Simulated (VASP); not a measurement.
Wanted: the native input for a VASP 6.6.1 run.

```yaml
Task: single point
Functional: LDA
Potentials_or_basis: VASP PAW LDA potentials, release 64 (Si)
Cutoff: 520 eV
k_mesh: 10 × 10 × 10
Occupations: gaussian, width 0.03 eV
Spin: no spin polarisation
Dipole_correction: no
Further_INCAR_settings: ALGO = Normal; EDIFF = 1e-06; NBANDS = 16
```

The structure of Si lies in POSCAR:

```
Si
1.0
   -3.3012718576      3.3012718576      2.0753468806
    3.3012718576     -3.3012718576      2.0753468806
    3.3012718576      3.3012718576     -2.0753468806
Si
4
Direct
    0.1788433299      0.1788433299      0.3576866598
    0.8211566701      0.8211566701      0.6423133402
    0.1788433299      0.8211566701      0.0000000000
    0.8211566701      0.1788433299      0.0000000000
```

This cell differs from its parent crystal: strain +0.0875 x Voigt [0, 0, 1, 0, 0, 0].

These files were run (other wordings do the same):

INCAR

```
SYSTEM = Si
PREC = Accurate
ENCUT = 520
EDIFF = 1E-6
ISMEAR = 0
SIGMA = 0.03
LREAL = .FALSE.
LASPH = .TRUE.
NELM = 100
ALGO = Normal
ISIF = 2
LWAVE = .FALSE.
LCHARG = .FALSE.
GGA = CA
NBANDS = 16
```

KPOINTS

```
regular mesh
0
G
  10 10 10
  0 0 0
```

Potentials or basis: VASP PAW LDA potentials, release 64 (Si).

Launch:

```console
$ cat potpaw_LDA.64/Si/POTCAR > POTCAR
$ mpirun -np 1 vasp_std > vasp.out
```

It gave:

| Property | Result |
| --- | --- |
| Pressure | -5.8 GPa |
| Largest force | 0.627 eV/Å |
| Band gap on the k mesh | zero (bands 8 and 9 overlap by 0.23 eV) |

Caveat: the cell differs from its parent crystal (strain +0.0875 x Voigt [0, 0, 1, 0, 0, 0]); the stress differs along the axes, from -14 to -2 GPa; semilocal functionals underestimate gaps, and a narrow one can read as zero.

Wall time 54 s on 1 thread of Intel(R) Xeon(R) 6975P-C (Granite Rapids), with other jobs on the host, peak memory 0.25 GiB.
